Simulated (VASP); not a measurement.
Br, 8 atoms in the cell. The structure is monoclinic, space group C2/c (No. 15). The conventional cell has a = 6.988 Å, b = 4.151 Å, c = 8.588 Å, α = 90.00°, β = 93.43°, γ = 90.00°. Within 3.2 Å of Br (site symmetry 1) lie 3 Br at 2.40 to 3.06 Å.  This cell differs from its parent crystal: shear of c along a, cell held: -6.0 %, then relaxed in part.

```yaml
Program: VASP 6.6.1
Task: single point
Functional: PBE
Dispersion: D3(BJ)
Potentials_or_basis: VASP PAW PBE potentials, release 64 (Br)
Cutoff: 520 eV
k_mesh: 4 × 8 × 4
Occupations: gaussian, width 0.02 eV
Spin: no spin polarisation
Dipole_correction: no
Further_INCAR_settings: ALGO = Normal; EDIFF = 1e-06; NBANDS = 38
```

Potentials or basis: VASP PAW PBE potentials, release 64 (Br).

Launch:

```console
$ cat potpaw_PBE.64/Br/POTCAR > POTCAR
$ mpirun -np 1 vasp_std > vasp.out
```

Hardware: 1 thread of Intel(R) Xeon(R) Platinum 8488C (Sapphire Rapids), with other jobs on the host.

**Question.** How long does it take, and how much memory?

**Answer.** Run time: 4.7 min on 1 thread of Intel(R) Xeon(R) Platinum 8488C (Sapphire Rapids) (shared host), peak memory 0.51 GiB. Counts: scf iterations 12, k points 50.
